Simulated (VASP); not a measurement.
# Yb (Fm-3m) in VASP: notebook

Yb is run at these levels: r2SCAN; tasks: single point.

Program: VASP 6.6.1. These are calculated values, not measurements. Logs are shortened: lines on timing, memory, paths and dates and some standing lists are left out, and cuts for length are marked.

## (1) The cell of the first run

The structure is cubic, space group Fm-3m (No. 225). Conventional cell: a = 5.219 Å, b = 5.219 Å, c = 5.219 Å, α = 90.00°, β = 90.00°, γ = 90.00°. Yb (site symmetry m-3m) has 12 Yb at 3.69 Å within 4.8 Å.

## (2) Single point, r2SCAN

Contents of POSCAR:

```
Yb
1.0
    0.0000000000      2.6096620394      2.6096620394
    2.6096620394      0.0000000000      2.6096620394
    2.6096620394      2.6096620394      0.0000000000
Yb
1
Direct
    0.0000000000      0.0000000000      0.0000000000
```

Contents of INCAR.step1:

```
SYSTEM = Yb
PREC = Accurate
ENCUT = 520
ISMEAR = -1
SIGMA = 1.0
LREAL = .False.
LASPH = .True.
NELM = 80
NBANDS = 18
GGA = PE
ALGO = Normal
EDIFF = 1E-4
LWAVE = .True.
LCHARG = .False.
```

Contents of INCAR.step2:

```
SYSTEM = Yb
PREC = Accurate
ENCUT = 520
EDIFF = 1E-7
ISMEAR = -1
SIGMA = 1.0
LREAL = .False.
LASPH = .True.
NELM = 80
ALGO = Normal
ISIF = 2
LWAVE = .False.
LCHARG = .False.
METAGGA = R2SCAN
LMIXTAU = .True.
NBANDS = 18
ISTART = 1
```

Contents of KPOINTS:

```
regular mesh
0
Gamma
  10 10 10
  0 0 0
```

Potentials or basis: VASP PAW PBE potentials, release 64 (Yb).

Launch:

```sh
$ cat potpaw_PBE.64/Yb/POTCAR > POTCAR
$ cp INCAR.step1 INCAR
$ mpirun -np 1 vasp_std > vasp.out
$ cp INCAR.step2 INCAR
$ mpirun -np 1 vasp_std > vasp.out
```

OUTCAR:

```text
SYSTEM = Yb
   PREC = Accurate
   ENCUT = 520
   EDIFF = 1E-7
   ISMEAR = -1
   LREAL = .False.
   LASPH = .True.
   NELM = 80
   ISIF = 2
   METAGGA = R2SCAN
   ISTART = 1

 ion  position               nearest neighbor table
   1  0.000  0.000  0.000-

  LATTYP: Found a face centered cubic cell.
 ALAT       =     5.2193240788

  Lattice vectors:

 A1 = (   0.0000000000,   2.6096620394,   2.6096620394)
 A2 = (   2.6096620394,   0.0000000000,   2.6096620394)
 A3 = (   2.6096620394,   2.6096620394,   0.0000000000)

Analysis of symmetry for initial positions (statically):
=====================================================================
 Subroutine PRICEL returns:
 Original cell was already a primitive cell.

 Routine SETGRP: Setting up the symmetry group for a
 face centered cubic supercell.

 Subroutine GETGRP returns: Found 48 space group operations
 (whereof 48 operations were pure point group operations)
 out of a pool of 48 trial point group operations.

The static configuration has the point symmetry O_h .

Analysis of symmetry for dynamics (positions and initial velocities):
=====================================================================
 Subroutine PRICEL returns:
 Original cell was already a primitive cell.

 Routine SETGRP: Setting up the symmetry group for a
 face centered cubic supercell.

 Subroutine GETGRP returns: Found 48 space group operations
 (whereof 48 operations were pure point group operations)
 out of a pool of 48 trial point group operations.

The dynamic configuration has the point symmetry O_h .

 Subroutine INISYM returns: Found 48 space group operations
 (whereof 48 operations are pure point group operations),
 and found     1 'primitive' translations

----------------------------------------------------------------------------------------

                                     Primitive cell

  volume of cell :      35.5454

  direct lattice vectors                    reciprocal lattice vectors
     0.000000000  2.609662039  2.609662039    -0.191595690  0.191595690  0.191595690
     2.609662039  0.000000000  2.609662039     0.191595690 -0.191595690  0.191595690
     2.609662039  2.609662039  0.000000000     0.191595690  0.191595690 -0.191595690

  length of vectors
     3.690619449  3.690619449  3.690619449     0.331853470  0.331853470  0.331853470

  position of ions in fractional coordinates (direct lattice)
     0.000000000  0.000000000  0.000000000

  ion indices of the primitive-cell ions
   primitive index   ion index
                 1           1

----------------------------------------------------------------------------------------

 KPOINTS: regular mesh

Automatic generation of k-mesh.
 Grid dimensions read from file:
 generate k-points for:   10   10   10

 Generating k-lattice:

  Cartesian coordinates                     Fractional coordinates (reciprocal lattice)
    -0.019159569  0.019159569  0.019159569     0.100000000  0.000000000  0.000000000
     0.019159569 -0.019159569  0.019159569     0.000000000  0.100000000  0.000000000
     0.019159569  0.019159569 -0.019159569     0.000000000  0.000000000  0.100000000

  Length of vectors
     0.033185347  0.033185347  0.033185347

  Shift w.r.t. Gamma in fractional coordinates (k-lattice)
     0.000000000  0.000000000  0.000000000

 Subroutine IBZKPT returns following result:
 ===========================================

 Found     47 irreducible k-points:

 Following reciprocal coordinates:
            Coordinates               Weight
  0.000000  0.000000  0.000000      1.000000
  0.100000  0.000000  0.000000      8.000000
  0.200000  0.000000  0.000000      8.000000
  0.300000  0.000000  0.000000      8.000000
  0.400000  0.000000  0.000000      8.000000
  0.500000  0.000000  0.000000      4.000000
[... 16 lines left out ...]
  0.300000  0.300000  0.000000      6.000000
  0.400000  0.300000  0.000000     24.000000
 [... further k-points ...]
   k-points           NKPTS =     47   k-points in BZ     NKDIM =     47   number of bands    NBANDS=     18
   number of dos      NEDOS =    301   number of ions     NIONS =      1
   total plane-waves  NPLWV =  21952
   dimension x,y,z NGX =    28 NGY =   28 NGZ =   28
   dimension x,y,z NGXF=    56 NGYF=   56 NGZF=   56
   ions per type =               1
   NGX,Y,Z   is equivalent  to a cutoff of  12.61, 12.61, 12.61 a.u.
   NGXF,Y,Z  is equivalent  to a cutoff of  25.23, 25.23, 25.23 a.u.
 SYSTEM =  Yb
   PREC   = accura    normal or accurate (medium, high low for compatibility)
   ISTART =      1    job   : 0-new  1-cont  2-samecut
   ICHARG =      0    charge: 1-file 2-atom 10-const
   ISPIN  =      1    spin polarized calculation?
   LNONCOLLINEAR =      F non collinear calculations
   LSORBIT =      F    spin-orbit coupling
   LASPH  =      T    aspherical Exc in radial PAW
   ENCUT  =  520.0 eV  38.22 Ry    6.18 a.u.   6.86  6.86  6.86*2*pi/ulx,y,z
   NELM   =     80;   NELMIN=  2; NELMDL=  0     # of ELM steps
   EDIFF  = 0.1E-06   stopping-criterion for ELM
   LREAL  =      F    real-space projection
   EDIFFG = 0.1E-05   stopping-criterion for IOM
   NSW    =      0    number of steps for IOM
   IBRION =     -1    ionic relax: 0-MD 1-quasi-New 2-CG
   NFREE  =      0    steps in history (QN), initial steepest desc. (CG)
   ISIF   =      2    stress and relaxation
   ISYM   =      2    0-nonsym 1-usesym 2-fastsym
   POTIM  = 0.5000    time-step for ionic-motion
   TEBEG  =    0.0;   TEEND  =   0.0 temperature during run
   PSTRESS=    0.0 pullay stress
   NELECT =      24.0000    total number of electrons
   NUPDOWN=      -1.0000    fix difference up-down
   EMIN   =  10.00;   EMAX   =-10.00  energy-range for DOS
   EFERMI =   0.00;   METHOD = LEGACY
   ISMEAR =    -1;   SIGMA  =   1.00  broadening in eV -4-tet -1-fermi 0-gaus
   EFERMI_NEDOS =   21; number of points for ismear=-14 and -15
   IALGO  =     38    algorithm
   IMIX   =      4    mixing-type and parameters
     AMIX     =   0.40;   BMIX     =  1.00
     AMIX_MAG =   1.60;   BMIX_MAG =  1.00
  volume/ion in A,a.u.               =      35.55       239.87
  Fermi-wavevector in a.u.,A,eV,Ry     =   1.436209  2.714041 28.064687  2.062696
  Thomas-Fermi vector in A             =   2.555423
   LORBIT       =      0    0 simple, 1 ext, 2 COOP (PROOUT), +10 PAW based schemes
   METAGGA = R2SCAN    functional components
   LHFCALC =     F    Hartree Fock is set to
   AEXX    =    0.0000 exact exchange contribution
   IVDW    =     0    specifies the selected vdW correction
   LEPSILON=     F    determine dielectric tensor
   LRPA    =     F    only Hartree local field effects (RPA)
 non-spin polarized calculation
  energy-cutoff  :      520.00
  volume of cell :       35.55
 maximum number of plane-waves:       982
   NGX = 13   NGY = 13   NGZ = 13

 number of electron      24.0000014 magnetization

 Free energy of the ion-electron system (eV)
  ---------------------------------------------------
  ext. energy  EPLUGINS =         0.00000000
  ---------------------------------------------------
  free energy    TOTEN  =       -39.08316970 eV

  energy without entropy =      -33.07089777  energy(sigma->0) =      -36.07703374

 E-fermi :   1.4029     XC(G=0): -10.3284

 val. band max:        1.2544246529   @ k =  -0.3000   0.4000   0.2000
 cond. band min:       1.4259674620   @ k =  -0.4000   0.3000   0.1000
 fundamental gap:      0.1715428091
 Fermi energy:         1.4029032608

 k-point     1 :       0.0000    0.0000    0.0000
  band No.  band energies     occupation
      1     -53.3447      2.00000
      2     -24.5679      2.00000
      3     -24.5676      2.00000
      4     -24.5676      2.00000
      5      -3.9285      1.99037
      6      -1.5935      1.90482
[... 10 lines left out ...]
     17       6.4723      0.01249
     18      11.4536      0.00009

 k-point     2 :       0.1000    0.0000    0.0000
  band No.  band energies     occupation
      1     -53.3431      2.00000
      2     -24.5989      2.00000
      3     -24.5720      2.00000
      4     -24.5718      2.00000
      5      -3.6898      1.98779
      6      -1.5890      1.90441
[... 10 lines left out ...]
     17       6.3414      0.01423
     18      12.0126      0.00005

 k-point     3 :       0.2000    0.0000    0.0000
  band No.  band energies     occupation
      1     -53.3389      2.00000
      2     -24.6795      2.00000
      3     -24.5827      2.00000
      4     -24.5825      2.00000
      5      -3.0113      1.97608
      6      -1.5783      1.90344
[... 10 lines left out ...]
     17       6.2562      0.01548
     18      11.7178      0.00007

 k-point     4 :       0.3000    0.0000    0.0000
  band No.  band energies     occupation
      1     -53.3338      2.00000
      2     -24.7771      2.00000
      3     -24.5960      2.00000
      4     -24.5958      2.00000
      5      -2.0158      1.93657
      6      -1.5753      1.90316
[... 10 lines left out ...]
     17       6.7304      0.00967
     18      10.5154      0.00022

 k-point     5 :       0.4000    0.0000    0.0000
  band No.  band energies     occupation
      1     -53.3296      2.00000
      2     -24.8546      2.00000
      3     -24.6067      2.00000
      4     -24.6065      2.00000
      5      -1.5803      1.90362
      6      -1.5459      1.90041
[... 10 lines left out ...]
     17       7.5262      0.00437
     18       9.6269      0.00054

 k-point     6 :       0.5000    0.0000    0.0000
  band No.  band energies     occupation
      1     -53.3280      2.00000
      2     -24.8839      2.00000
      3     -24.6107      2.00000
      4     -24.6105      2.00000
      5      -1.5825      1.90382
      6      -1.5511      1.90091
[... 307 lines left out ...]
 k-point    21 :      -0.3000    0.2000    0.0000
  band No.  band energies     occupation
      1     -53.3281      2.00000
      2     -24.8091      2.00000
      3     -24.6857      2.00000
      4     -24.6109      2.00000
      5      -1.5638      1.90209
      6      -1.5564      1.90141
[... 10 lines left out ...]
     17       8.3400      0.00194
     18       9.9137      0.00040

 k-point    22 :      -0.2000    0.2000    0.0000
  band No.  band energies     occupation
      1     -53.3320      2.00000
      2     -24.7617      2.00000
      3     -24.6556      2.00000
      4     -24.5945      2.00000
      5      -1.6809      1.91244
      6      -1.5571      1.90147
[... 10 lines left out ...]
     17       7.7591      0.00347
     18      11.2038      0.00011

 k-point    23 :       0.3000    0.3000    0.0000
  band No.  band energies     occupation
      1     -53.3302      2.00000
      2     -24.7675      2.00000
      3     -24.6429      2.00000
      4     -24.6428      2.00000
      5      -1.5496      1.90077
      6      -1.5404      1.89989
[... 10 lines left out ...]
     17       7.3932      0.00499
     18      12.9288      0.00002

 k-point    24 :       0.4000    0.3000    0.0000
  band No.  band energies     occupation
      1     -53.3269      2.00000
      2     -24.8091      2.00000
      3     -24.6656      2.00000
      4     -24.6558      2.00000
      5      -1.5423      1.90007
      6      -1.5373      1.89960
[... 10 lines left out ...]
     17       7.8459      0.00318
     18      10.6218      0.00020

 [... further k-points ...]

------------------------ aborting loop because EDIFF is reached ----------------------------------------

  FORCE on cell =-STRESS in cart. coord.  units (eV):
  Direction    XX          YY          ZZ          XY          YZ          ZX
  --------------------------------------------------------------------------------------
  -------------------------------------------------------------------------------------
  Total        0.0643600      0.0643600      0.0643600      0.0000000      0.0000000      0.0000000
  in kB        2.9009739      2.9009739      2.9009739      0.0000000      0.0000000      0.0000000
  external PRESSURE =       2.9009739 kB  Pullay stress =       0.0000000 kB

 VOLUME and BASIS-vectors are now :
 -----------------------------------------------------------------------------
  energy-cutoff  :      520.00
  volume of cell :       35.55
      direct lattice vectors                 reciprocal lattice vectors
     0.000000000  2.609662039  2.609662039    -0.191595690  0.191595690  0.191595690
     2.609662039  0.000000000  2.609662039     0.191595690 -0.191595690  0.191595690
     2.609662039  2.609662039  0.000000000     0.191595690  0.191595690 -0.191595690

 POSITION                                       TOTAL-FORCE (eV/Angst)
 -----------------------------------------------------------------------------------
      0.00000      0.00000      0.00000         0.000000      0.000000     -0.000000
 -----------------------------------------------------------------------------------
    total drift:                               -0.000000     -0.000000     -0.000000

  FREE ENERGIE OF THE ION-ELECTRON SYSTEM (eV)
  ---------------------------------------------------
  free  energy   TOTEN  =       -39.0831696994 eV

  energy  without entropy=      -33.0708977748  energy(sigma->0) =      -36.07703374
```

It took 1.7 min on 1 thread of Intel Xeon 6975P-C (Granite Rapids), shared host; peak memory 0.19 GiB.

Results:

```yaml
Free_energy: -39.0832 eV
Pressure: 0.3 GPa
Band_gap_on_the_k_mesh: zero (bands 12 and 13 overlap by 0.01 eV)
```

Levels at points of the mesh, in eV from the Fermi level:
```
           k point  band 10  band 11  band 12  band 13  band 14  band 15
(0.00, 0.00, 0.00)    -2.88    -2.88    -2.88     2.93     2.93     2.93
(0.50, 0.00, 0.00)    -2.90    -2.88    -1.82     0.19     2.73     2.73
(0.50, 0.50, 0.00)    -2.91    -2.90    -1.22     0.07     1.69     6.58
```

Caveat: so wide a smearing shifts energies and pressures; the PAW data sets were made with another functional, which shifts forces and pressure a little; spin-orbit coupling is left out, which moves the levels of the heavy elements. Spin polarisation is off, so any magnetic state and its effect on volume and gap are missing.

## (3) Single point, r2SCAN

POSCAR is that of step 2.

Contents of INCAR.step1:

```
  PREC = Accurate
  ENCUT = 520
  ISMEAR = 0
  SIGMA = 0.01
  LREAL = F
  LASPH = T
  NELM = 100
  NBANDS = 18
  GGA = PE
  ALGO = Normal
  EDIFF = 1E-4
  LWAVE = T
  LCHARG = F
```

Contents of INCAR.step2:

```
  PREC = Accurate
  ENCUT = 520
  EDIFF = 1E-7
  ISMEAR = 0
  SIGMA = 0.01
  LREAL = F
  LASPH = T
  NELM = 100
  ALGO = Normal
  ISIF = 2
  LWAVE = F
  LCHARG = T
  METAGGA = R2SCAN
  LMIXTAU = T
  LELF = T
  LVHAR = T
  NBANDS = 18
  ISTART = 1
```

Contents of KPOINTS:

```
regular mesh
0
Gamma
  10 10 10
```

Potentials or basis: VASP PAW PBE potentials, release 64 (Yb).

Launch:

```sh
$ cat potpaw_PBE.64/Yb/POTCAR > POTCAR
$ cp INCAR.step1 INCAR
$ mpirun -np 1 vasp_std > vasp.out
$ cp INCAR.step2 INCAR
$ mpirun -np 1 vasp_std > vasp.out
```

Wall time 3.2 min (1 thread of Intel Xeon 6975P-C (Granite Rapids), shared host); peak memory 0.19 GiB.

The run converged. Its results:

```
Free energy : -35.5309 eV
Pressure    : -0.6 GPa
```

Levels at points of the mesh, in eV from the Fermi level:
| k point | band 10 | band 11 | band 12 | band 13 | band 14 | band 15 |
| --- | --- | --- | --- | --- | --- | --- |
| (0.00, 0.00, 0.00) | -0.30 | -0.30 | -0.30 | 3.19 | 3.19 | 3.19 |
| (0.50, 0.00, 0.00) | -0.30 | -0.27 | -0.27 | 0.28 | 2.92 | 2.92 |
| (0.50, 0.50, 0.00) | -0.29 | -0.29 | -0.27 | 0.17 | 1.74 | 7.01 |

Caveat: the PAW data sets were made with another functional, which shifts forces and pressure a little; spin-orbit coupling is left out, which moves the levels of the heavy elements. Spin polarisation is off, so any magnetic state and its effect on volume and gap are missing.

The gap in the log of VASP goes by the Fermi energy; the results here count the filled bands.